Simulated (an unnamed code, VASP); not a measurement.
**Two plane-wave programs on GaN**

```
Ga N
1.0
     2.93110    0.00000    0.00000
    -1.46555    2.53841    0.00000
     0.00000    0.00000    5.44660
Ga N
2 2
Direct
  0.33333 0.66667 0.99930
  0.66667 0.33333 0.49930
  0.33333 0.66667 0.37570
  0.66667 0.33333 0.87570
```

Alike in both runs: task single point; functional LDA; k mesh 12 × 12 × 6; occupations gaussian, width 0.05 eV; no spin polarisation.

|  | VASP | unnamed code |
| --- | --- | --- |
| version | VASP 6.6.1 | unnamed code |
| potentials or method | VASP PAW LDA potentials, release 64 (Ga_d, N) | scalar-relativistic, plane waves, PAW |
| plane-wave cutoff (eV) | 520 | 520 |
| valence electrons in the cell | 36 | 36 |

```csv
,VASP,unnamed code,unnamed code less VASP
gap on the k mesh at the Fermi level (eV),1.71,1.71,+0.002
least direct gap on the mesh (eV),1.71,1.71,+0.002
rms of the force components (eV/Å),0.901,0.865,-0.0360
```

LDA's correlation is that of Perdew and Zunger in VASP and of Perdew and Wang (1992) in the unnamed code. Atom by atom the forces differ by 0.036 eV/Å (rms over components).

Cost of the runs:

|  | VASP | unnamed code |
| --- | --- | --- |
| wall time | not given | 14 s |
| run on | 1 core | 1 thread |
| processor | Intel Xeon 6975P-C (Granite Rapids) | Arm Neoverse N1 |
| launch command | `mpirun -np 1 vasp_std > vasp.out` | `dft run input.yaml --threads 1 --pin off --max-ram 2048MiB --backend cpu --events-out ev --progress --plain --runs-dir out` |

Each run was timed once on a shared host, so it is rough. A time includes anything else that the run computed. The unnamed code was a development build.
